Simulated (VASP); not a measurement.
Input of a VASP 6.6.1 run:

The input INCAR:

```
SYSTEM = MoH3
PREC = Accurate
ENCUT = 500
EDIFF = 1E-7
ISMEAR = 0
SIGMA = 0.15
LREAL = .FALSE.
LASPH = .TRUE.
NELM = 120
ALGO = Normal
ISIF = 3
LWAVE = .FALSE.
LCHARG = .FALSE.
GGA = PE
IBRION = 2
NSW = 36
EDIFFG = -0.08
GGA_COMPAT = .FALSE.
NELMIN = 4
```

File KPOINTS:

```
regular mesh
0
G
  4 4 4
  0 0 0
```

POSCAR

```
MoH3
1.0
    3.7868718800      0.0000000000      0.0000000000
    0.0000000000      3.7868718800      0.0000000000
    0.0000000000      0.0000000000      3.4098501400
H Mo
3 1
Direct
    0.5000000000      0.5000000000      0.5000000000
    0.0000000000      0.0000000000      0.5000000000
    0.5000000000      0.5000000000      0.0000000000
    0.0000000000      0.0000000000      0.0000000000
```

Potentials or basis: VASP PAW PBE potentials, release 64 (H, Mo_sv).

Launch:

```console
$ cat potpaw_PBE.64/H/POTCAR potpaw_PBE.64/Mo_sv/POTCAR > POTCAR
$ mpirun -np 1 vasp_std > vasp.out
```

Problem. What does it give for the relaxed cell?

Solution. a = 2.797 Å, b = 2.797 Å, c = 3.532 Å, α = 90.00°, β = 90.00°, γ = 90.00°.

Problem. Estimate the space group after relaxing (to 0.1 Å).

Solution. P4/mmm (No. 123).

Problem. Estimate the relaxed volume.

Solution. 6.91 Å³/atom.

Final structure:
```cif
data_structure
_symmetry_space_group_name_H-M 'P 1'
_symmetry_Int_Tables_number 1
_cell_length_a 2.7969
_cell_length_b 2.7969
_cell_length_c 3.5317
_cell_angle_alpha 90.000
_cell_angle_beta 90.000
_cell_angle_gamma 90.000
_cell_volume 27.63
loop_
_atom_site_label
_atom_site_type_symbol
_atom_site_fract_x
_atom_site_fract_y
_atom_site_fract_z
_atom_site_occupancy
H1 H 0.50000 0.50000 0.50000 1
H2 H 0.00000 0.00000 0.50000 1
H3 H 0.50000 0.50000 0.00000 1
Mo1 Mo 0.00000 0.00000 0.00000 1
```

Caveat: the k points lie up to 0.56 Å⁻¹ apart in the final cell, too coarse for converged energies and pressures of a metal; the volume moved by over 15 % at a fixed basis, so the end points are rough; an odd number of electrons without spin polarisation forces a metal; a magnetic or distorted state may lie lower.

The PBE cell relaxation behind this (4 atoms in its input) took 60 s (wall time) on one MPI rank of Intel Xeon 8481C. The host was shared, so the time is rough.
